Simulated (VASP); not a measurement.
ZnCd2S3: single point with PBE

Crystal: ZnCd2S3.

```
CELL_PARAMETERS angstrom
4.06742 0.00000 0.00000
-2.03371 3.52249 0.00000
0.00000 0.00000 20.12484
ATOMIC_POSITIONS crystal
Zn 0.00000 0.00000 0.99998
Zn 0.00000 0.00000 0.49998
Cd 0.33333 0.66667 0.16385
Cd 0.66667 0.33333 0.66385
Cd 0.66667 0.33333 0.33823
Cd 0.33333 0.66667 0.83823
S 0.00000 0.00000 0.11690
S 0.00000 0.00000 0.61690
S 0.33333 0.66667 0.29058
S 0.66667 0.33333 0.79058
S 0.66667 0.33333 0.46546
S 0.33333 0.66667 0.96546
```

| Item | Value |
| --- | --- |
| Program | VASP 6.6.1 |
| Task | single point |
| Functional | PBE |
| Potentials or basis | VASP PAW PBE potentials, release 64 (Zn, Cd, S) |
| Cutoff | 520 eV |
| k mesh | 6 × 6 × 1 |
| Occupations | gaussian, width 0.1 eV |
| Spin | no spin polarisation |
| Dipole correction | no |
| Further INCAR settings | ALGO = Normal; EDIFF = 1e-06; NBANDS = 66 |

| Item | Value |
| --- | --- |
| Pressure | 0.3 GPa |
| Largest force | 0.027 eV/Å |
| Band gap on the k mesh | 1.18 eV |

Forces in eV/Å, atoms in the order of the input:
```
Zn   0.000  0.000 -0.002
Zn   0.000  0.000 -0.002
Cd   0.000  0.000  0.011
Cd   0.000  0.000  0.011
Cd   0.000  0.000  0.012
Cd   0.000  0.000  0.012
S    0.000  0.000 -0.027
S    0.000  0.000 -0.027
S    0.000  0.000 -0.011
S    0.000  0.000 -0.011
S    0.000  0.000  0.016
S    0.000  0.000  0.016
```

Levels at points of the mesh, in eV from the valence-band top:
```tsv
k point	band 50	band 51	band 52	band 53	band 54	band 55	band 56	band 57	band 58	band 59
(0.00, 0.00, 0.00)	-0.17	-0.12	-0.12	0.00	0.00	1.18	2.23	2.47	2.69	3.05
(0.50, 0.00, 0.00)	-1.27	-1.12	-1.03	-0.94	-0.71	3.12	3.24	3.32	3.83	3.94
```

It took 5.1 min on 1 thread of Intel(R) Xeon(R) Platinum 8259CL CPU @ 2.50GHz (Skylake/Cascade Lake), on a shared host, peak memory 0.39 GiB.
